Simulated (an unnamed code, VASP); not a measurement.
# ZnO in VASP and in the unnamed code

```
Zn O
1.0
     3.27948    0.00000    0.00000
    -1.63974    2.84011    0.00000
     0.00000    0.00000    5.08141
Zn O
2 2
Direct
  0.33333 0.66667 0.00150
  0.66667 0.33333 0.50150
  0.33333 0.66667 0.38060
  0.66667 0.33333 0.88060
```

Change from the starting cell: strain +0.000 along x and y, -0.040 along z, atoms carried along.

Alike in both runs: task single point; functional PBE; k mesh 12 × 12 × 6; occupations gaussian, width 0.05 eV; no spin polarisation.

```csv
,VASP,unnamed code
version,VASP 6.6.1,unnamed code
potentials or method,"VASP PAW PBE potentials, release 64 (Zn, O_h)","scalar-relativistic, plane waves, PAW"
plane-wave cutoff (eV),1340,420
valence electrons in the cell,36,36
```

|  | VASP | unnamed code | unnamed code less VASP |
| --- | --- | --- | --- |
| gap on the k mesh at the Fermi level (eV) | 0.84 | 0.85 | +0.013 |
| least direct gap on the mesh (eV) | 0.84 | 0.85 | +0.013 |
| pressure (GPa) | 7.1 | 6.1 | -0.97 |
| traceless stress, the component that is largest in VASP (GPa) | 6.81 | 6.58 | -0.228 |
| rms of the force components (eV/Å) | 0.266 | 0.252 | -0.0146 |

Atom by atom the forces differ by 0.015 eV/Å (rms over components).

How long it took:

- unnamed code: 5 s of wall time on 2 threads of an Arm Neoverse V1, started by `dft run input.yaml --threads 2 --pin off --max-ram 5120MiB --backend cpu --events-out ev --progress --plain --runs-dir out`.

Each run was timed once on a shared host, so it is rough. A run may also have computed things that aren't shown. The unnamed code was a development build. These times show the scale of the cost.
